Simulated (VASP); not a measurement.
# Al7Pt9O9 (an interface model) in VASP: single point with PBE

Aim: the single point of Al7Pt9O9 (an interface model) with PBE.

Everything below comes from runs of VASP 6.6.1. Logs are shortened: lines on timing, memory, paths and dates and some standing lists are left out, and cuts for length are marked.

## (1) The cell of the first run

The cell holds layers of an interface, 25 atoms: a = 4.811 Å, b = 4.811 Å, c = 25.661 Å, α = 90.00°, β = 90.00°, γ = 120.00°.

## (2) Single point, PBE

Contents of INCAR:

```
SYSTEM = Al7Pt9O9
PREC = Accurate
ENCUT = 520
EDIFF = 1E-6
ISMEAR = 1
SIGMA = 0.1
LREAL = .False.
LASPH = .True.
NELM = 120
ALGO = Normal
ISIF = 2
LWAVE = .False.
LCHARG = .True.
LDIPOL = .True.
IDIPOL = 3
DIPOL = 0.5 0.5 0.474
GGA = PE
LELF = .True.
LVHAR = .True.
LVACPOTAV = .True.
NBANDS = 100
GGA_COMPAT = .False.
NELMDL = -8
```

Contents of KPOINTS:

```
Automatic mesh
0
Gamma
  6 6 1
  0 0 0
```

Contents of POSCAR:

```
Al7Pt9O9
1.0
    4.8111003647      0.0000000000      0.0000000000
   -2.4055501824      4.1665351360      0.0000000000
    0.0000000000      0.0000000000     25.6606175331
Al O Pt
7 9 9
Direct
    0.3333333333      0.6666666667      0.2599933547
    1.0000000000      0.0000000000      0.3057399039
    0.6666666667      0.3333333333      0.3156420904
    0.3333333333      0.6666666667      0.3884618490
    0.0000000000      0.0000000000      0.4081741265
    0.6666666667      0.3333333333      0.4721380864
    0.3333333333      0.6666666667      0.4931821081
    0.6793874535      0.0219799282      0.2717327078
    0.9780200718      0.6574075253      0.2717327078
    0.3425924747      0.3206125465      0.2717327078
    0.9968527611      0.3078176123      0.3567207725
    0.6921823877      0.6890351488      0.3567207725
    0.3109648512      0.0031472389      0.3567207725
    0.3290627469      0.3602737091      0.4423707204
    0.6397262909      0.9687890378      0.4423707204
    0.0312109622      0.6709372531      0.4423707204
    0.3333333333      0.6666666667      0.5820237462
    0.0000000000      0.0000000000      0.5731391044
    0.6666666667      0.3333333333      0.5628636488
    0.3334945339      0.3267565637      0.6675175209
    0.9932620298      0.6665054661      0.6675175209
    0.6732434363      0.0067379702      0.6675175209
    0.3343973160      0.0015703115      0.7591368020
    0.9984296885      0.3328270045      0.7591368020
    0.6671729955      0.6656026840      0.7591368020
```

Potentials or basis: VASP PAW PBE potentials, release 64 (Al, O, Pt).

Started as:

```bash
$ cat potpaw_PBE.64/Al/POTCAR potpaw_PBE.64/O/POTCAR potpaw_PBE.64/Pt/POTCAR > POTCAR
$ mpirun -np 1 vasp_std > vasp.out
```

OUTCAR:

```text
SYSTEM = Al7Pt9O9
   PREC = Accurate
   ENCUT = 520
   EDIFF = 1E-6
   ISMEAR = 1
   LREAL = .False.
   LASPH = .True.
   NELM = 120
   ISIF = 2
   GGA = PE
   NELMDL = -8

 ion  position               nearest neighbor table
   1  0.333  0.667  0.260-   9 1.71   8 1.71  10 1.71   2 3.02   2 3.02   2 3.02   3 3.12   3 3.12
                             3 3.12   4 3.30
   2  0.000  0.000  0.306-  10 1.82   8 1.82   9 1.82  12 1.98  13 1.98  11 1.98   5 2.63   3 2.79
                             3 2.79   3 2.79   1 3.02   1 3.02   1 3.02
   3  0.667  0.333  0.316-   8 1.90   9 1.90  10 1.90  11 1.96  13 1.96  12 1.96   2 2.79   2 2.79
                             2 2.79   1 3.12   1 3.12   1 3.12   4 3.35   4 3.35   4 3.35
   4  0.333  0.667  0.388-  13 1.86  11 1.86  12 1.86  16 2.01  15 2.01  14 2.01   7 2.69   5 2.82
                             5 2.82   5 2.82   1 3.30   3 3.35   3 3.35   3 3.35
   5  0.000  0.000  0.408-  14 1.88  15 1.88  16 1.88  12 1.99  13 1.99  11 1.99   2 2.63   4 2.82
                             4 2.82   4 2.82   6 3.23   6 3.23   6 3.23
   6  0.667  0.333  0.472-  15 1.86  16 1.86  14 1.86  19 2.33   7 2.83   7 2.83   7 2.83   5 3.23
                             5 3.23   5 3.23
   7  0.333  0.667  0.493-  16 1.96  15 1.96  14 1.96  17 2.28   4 2.69   6 2.83   6 2.83   6 2.83
                            19 3.30  19 3.30  19 3.30
   8  0.679  0.022  0.272-   1 1.71   2 1.82   3 1.90
   9  0.978  0.657  0.272-   1 1.71   2 1.82   3 1.90
  10  0.343  0.321  0.272-   1 1.71   2 1.82   3 1.90
  11  0.997  0.308  0.357-   4 1.86   3 1.96   2 1.98   5 1.99
  12  0.692  0.689  0.357-   4 1.86   3 1.96   2 1.98   5 1.99
  13  0.311  0.003  0.357-   4 1.86   3 1.96   2 1.98   5 1.99
  14  0.329  0.360  0.442-   6 1.86   5 1.88   7 1.96   4 2.01
  15  0.640  0.969  0.442-   6 1.86   5 1.88   7 1.96   4 2.01
  16  0.031  0.671  0.442-   6 1.86   5 1.88   7 1.96   4 2.01
  17  0.333  0.667  0.582-   7 2.28  21 2.74  22 2.74  20 2.74  18 2.79  18 2.79  18 2.79  19 2.82
                            19 2.82  19 2.82
  18  0.000  0.000  0.573-  17 2.79  17 2.79  17 2.79  19 2.79  19 2.79  19 2.79  20 2.90  22 2.90
                            21 2.90
  19  0.667  0.333  0.563-   6 2.33  18 2.79  18 2.79  18 2.79  17 2.82  17 2.82  17 2.82  22 3.12
                            21 3.12  20 3.12   7 3.30   7 3.30   7 3.30
  20  0.333  0.327  0.668-  17 2.74  21 2.75  22 2.75  22 2.75  21 2.75  23 2.83  22 2.83  21 2.83
                            25 2.85  24 2.86  18 2.90  19 3.12
  21  0.993  0.667  0.668-  17 2.74  20 2.75  22 2.75  20 2.75  22 2.75  25 2.83  22 2.83  20 2.83
                            24 2.85  23 2.86  18 2.90  19 3.12
  22  0.673  0.007  0.668-  17 2.74  21 2.75  20 2.75  20 2.75  21 2.75  24 2.83  21 2.83  20 2.83
                            23 2.85  25 2.86  18 2.90  19 3.12
  23  0.334  0.002  0.759-  24 2.77  25 2.77  25 2.78  24 2.78  24 2.79  25 2.79  20 2.83  22 2.85
                            21 2.86
  24  0.998  0.333  0.759-  23 2.77  25 2.77  25 2.78  23 2.78  25 2.79  23 2.79  22 2.83  21 2.85
                            20 2.86
  25  0.667  0.666  0.759-  23 2.77  24 2.77  23 2.78  24 2.78  24 2.79  23 2.79  21 2.83  20 2.85
                            22 2.86

  LATTYP: Found a hexagonal cell.
 ALAT       =     4.8111003647
 C/A-ratio  =     5.3336275671

  Lattice vectors:

 A1 = (   4.8111003647,   0.0000000000,   0.0000000000)
 A2 = (  -2.4055501824,   4.1665351360,   0.0000000000)
 A3 = (   0.0000000000,   0.0000000000,  25.6606175331)

Analysis of symmetry for initial positions (statically):
=====================================================================
 Subroutine PRICEL returns:
 Original cell was already a primitive cell.

 Routine SETGRP: Setting up the symmetry group for a
 hexagonal supercell.

 Subroutine GETGRP returns: Found  3 space group operations
 (whereof  3 operations were pure point group operations)
 out of a pool of 24 trial point group operations.

The static configuration has the point symmetry C_3 .

Analysis of symmetry for dynamics (positions and initial velocities):
=====================================================================
 Subroutine PRICEL returns:
 Original cell was already a primitive cell.

 Routine SETGRP: Setting up the symmetry group for a
 hexagonal supercell.

 Subroutine GETGRP returns: Found  3 space group operations
 (whereof  3 operations were pure point group operations)
 out of a pool of 24 trial point group operations.

The dynamic configuration has the point symmetry C_3 .

 Subroutine INISYM returns: Found  3 space group operations
 (whereof  3 operations are pure point group operations),
 and found     1 'primitive' translations

----------------------------------------------------------------------------------------
[... 85 lines left out ...]

  Shift w.r.t. Gamma in fractional coordinates (k-lattice)
     0.000000000  0.000000000  0.000000000

 Subroutine IBZKPT returns following result:
 ===========================================

 Found      8 irreducible k-points:

 Following reciprocal coordinates:
            Coordinates               Weight
  0.000000  0.000000  0.000000      1.000000
  0.166667 -0.000000  0.000000      6.000000
  0.333333 -0.000000  0.000000      6.000000
  0.500000 -0.000000  0.000000      3.000000
  0.166667  0.166667  0.000000      6.000000
  0.333333  0.166667  0.000000      6.000000
 -0.333333  0.500000  0.000000      6.000000
  0.333333  0.333333  0.000000      2.000000
   k-points           NKPTS =      8   k-points in BZ     NKDIM =      8   number of bands    NBANDS=    100
   number of dos      NEDOS =    301   number of ions     NIONS =     25
   total plane-waves  NPLWV = 248832
   dimension x,y,z NGX =    36 NGY =   36 NGZ =  192
   dimension x,y,z NGXF=    72 NGYF=   72 NGZF=  384
   ions per type =               7   9   9
   NGX,Y,Z   is equivalent  to a cutoff of  12.44, 12.44, 12.44 a.u.
   NGXF,Y,Z  is equivalent  to a cutoff of  24.88, 24.88, 24.88 a.u.
 SYSTEM =  Al7Pt9O9
   PREC   = accura    normal or accurate (medium, high low for compatibility)
   ISTART =      0    job   : 0-new  1-cont  2-samecut
   ICHARG =      2    charge: 1-file 2-atom 10-const
   ISPIN  =      1    spin polarized calculation?
   LNONCOLLINEAR =      F non collinear calculations
   LSORBIT =      F    spin-orbit coupling
   LASPH  =      T    aspherical Exc in radial PAW
   ENCUT  =  520.0 eV  38.22 Ry    6.18 a.u.   8.95  8.95 47.71*2*pi/ulx,y,z
   NELM   =    120;   NELMIN=  2; NELMDL= -8     # of ELM steps
   EDIFF  = 0.1E-05   stopping-criterion for ELM
   LREAL  =      F    real-space projection
   EDIFFG = 0.1E-04   stopping-criterion for IOM
   NSW    =      0    number of steps for IOM
   IBRION =     -1    ionic relax: 0-MD 1-quasi-New 2-CG
   NFREE  =      0    steps in history (QN), initial steepest desc. (CG)
   ISIF   =      2    stress and relaxation
   ISYM   =      2    0-nonsym 1-usesym 2-fastsym
   POTIM  = 0.5000    time-step for ionic-motion
   TEBEG  =    0.0;   TEEND  =   0.0 temperature during run
   PSTRESS=    0.0 pullay stress
   NELECT =     165.0000    total number of electrons
   NUPDOWN=      -1.0000    fix difference up-down
   EMIN   =  10.00;   EMAX   =-10.00  energy-range for DOS
   EFERMI =   0.00;   METHOD = LEGACY
   ISMEAR =     1;   SIGMA  =   0.10  broadening in eV -4-tet -1-fermi 0-gaus
   EFERMI_NEDOS =   21; number of points for ismear=-14 and -15
   IALGO  =     38    algorithm
   IMIX   =      4    mixing-type and parameters
     AMIX     =   0.40;   BMIX     =  1.00
     AMIX_MAG =   1.60;   BMIX_MAG =  1.00
  volume/ion in A,a.u.               =      20.58       138.85
  Fermi-wavevector in a.u.,A,eV,Ry     =   1.120660  2.117741 17.087276  1.255879
  Thomas-Fermi vector in A             =   2.257308
   LORBIT       =      0    0 simple, 1 ext, 2 COOP (PROOUT), +10 PAW based schemes
   GGA     = PE    functional components
   LHFCALC =     F    Hartree Fock is set to
   AEXX    =    0.0000 exact exchange contribution
   IVDW    =     0    specifies the selected vdW correction
   LEPSILON=     F    determine dielectric tensor
   LRPA    =     F    only Hartree local field effects (RPA)
 non-spin polarized calculation
 Methfessel and Paxton  Order N= 1 SIGMA  =   0.10
  energy-cutoff  :      520.00
  volume of cell :      514.38
 maximum number of plane-waves:     13884
   NGX = 17   NGY = 17   NGZ = 95

 dipolmoment           0.000000      0.000000     -0.391322 electrons x Angstroem

 number of electron     164.9999982 magnetization

 dipolmoment           0.000000      0.000000      0.371384 electrons x Angstroem

 Free energy of the ion-electron system (eV)
  ---------------------------------------------------
  ext. energy  EPLUGINS =         0.00000000
  ---------------------------------------------------
  free energy    TOTEN  =      -166.92453192 eV

  energy without entropy =     -166.92840982  energy(sigma->0) =     -166.92582455

 E-fermi :   4.0937     XC(G=0):  -7.6885

 val. band max:        4.0816236221   @ k =   0.3333   0.3333   0.0000
 cond. band min:       4.1008926064   @ k =  -0.3333   0.5000   0.0000
 fundamental gap:      0.0192689842
 Fermi energy:         4.0937416879

 k-point     1 :       0.0000    0.0000    0.0000
  band No.  band energies     occupation
      1     -19.0817      2.00000
      2     -18.3477      2.00000
      3     -17.3068      2.00000
      4     -17.0015      2.00000
      5     -17.0015      2.00000
      6     -16.6346      2.00000
[... 765 lines left out ...]
     93       7.4223      0.00000
     94       7.6719      0.00000
 [bands above 94 left out]

------------------------ aborting loop because EDIFF is reached ----------------------------------------

  FORCE on cell =-STRESS in cart. coord.  units (eV):
  Direction    XX          YY          ZZ          XY          YZ          ZX
  --------------------------------------------------------------------------------------
  -------------------------------------------------------------------------------------
  Total       -2.8961861     -2.8961861     -0.5133595     -0.0000001      0.0000000      0.0000000
  in kB       -9.0209128     -9.0209128     -1.5989894     -0.0000004      0.0000000      0.0000000
  external PRESSURE =      -6.5469383 kB  Pullay stress =       0.0000000 kB

 VOLUME and BASIS-vectors are now :
 -----------------------------------------------------------------------------
  energy-cutoff  :      520.00
  volume of cell :      514.38
      direct lattice vectors                 reciprocal lattice vectors
     4.811100365  0.000000000  0.000000000     0.207852658  0.120003788  0.000000000
    -2.405550182  4.166535136  0.000000000     0.000000000  0.240007576  0.000000000
     0.000000000  0.000000000 25.660617533     0.000000000  0.000000000  0.038970223

 POSITION                                       TOTAL-FORCE (eV/Angst)
 -----------------------------------------------------------------------------------
     -0.00000      2.77769      6.67159         0.000000     -0.000000     -0.021179
      0.00000      0.00000      7.84547         0.000000     -0.000000     -0.062543
      2.40555      1.38885      8.09957         0.000000     -0.000000      0.025334
     -0.00000      2.77769      9.96817         0.000000     -0.000000      0.056817
      0.00000      0.00000     10.47400         0.000000     -0.000000      0.066517
      2.40555      1.38885     12.11535         0.000000     -0.000000      0.039377
[... 17 lines left out ...]
      4.00291      1.38674     19.47992         0.003539     -0.006743     -0.019172
      1.60870      2.77326     19.47992         0.004070      0.006437     -0.019172
 -----------------------------------------------------------------------------------
    total drift:                                0.000004      0.000002     -0.000400

  FREE ENERGIE OF THE ION-ELECTRON SYSTEM (eV)
  ---------------------------------------------------
  free  energy   TOTEN  =      -166.9245319173 eV

  energy  without entropy=     -166.9284098154  energy(sigma->0) =     -166.92582455

 vacuum level on the upper side and lower side of the slab         9.824         6.460
```

Wall time 36 min (1 thread of Oxide Virtual Turin-like, shared host); peak memory 0.69 GiB.

What came out:

```yaml
Free_energy: -166.9245 eV
Largest_force: 0.070 eV/Å
Band_gap_on_the_k_mesh: zero (an odd number of electrons rules out a gap without spin polarisation)
```

Forces on the atoms (eV/Å):
```
Al   0.000  0.000 -0.021
Al   0.000  0.000 -0.063
Al   0.000  0.000  0.025
Al   0.000  0.000  0.057
Al   0.000  0.000  0.067
Al   0.000  0.000  0.039
Al   0.000  0.000  0.070
O    0.008  0.018  0.022
O   -0.020 -0.002  0.022
O    0.012 -0.016  0.022
O   -0.018  0.023 -0.031
O   -0.011 -0.027 -0.031
O    0.029  0.004 -0.031
O    0.005  0.002 -0.044
O   -0.004  0.003 -0.044
O   -0.001 -0.006 -0.044
Pt   0.000  0.000  0.027
Pt   0.000  0.000  0.019
Pt   0.000  0.000  0.012
Pt   0.000  0.004 -0.005
Pt   0.004 -0.002 -0.005
Pt  -0.004 -0.002 -0.005
Pt  -0.008  0.000 -0.019
Pt   0.004 -0.007 -0.019
Pt   0.004  0.006 -0.019
```

Caveat: spin-orbit coupling is left out, which moves the levels of the heavy elements.
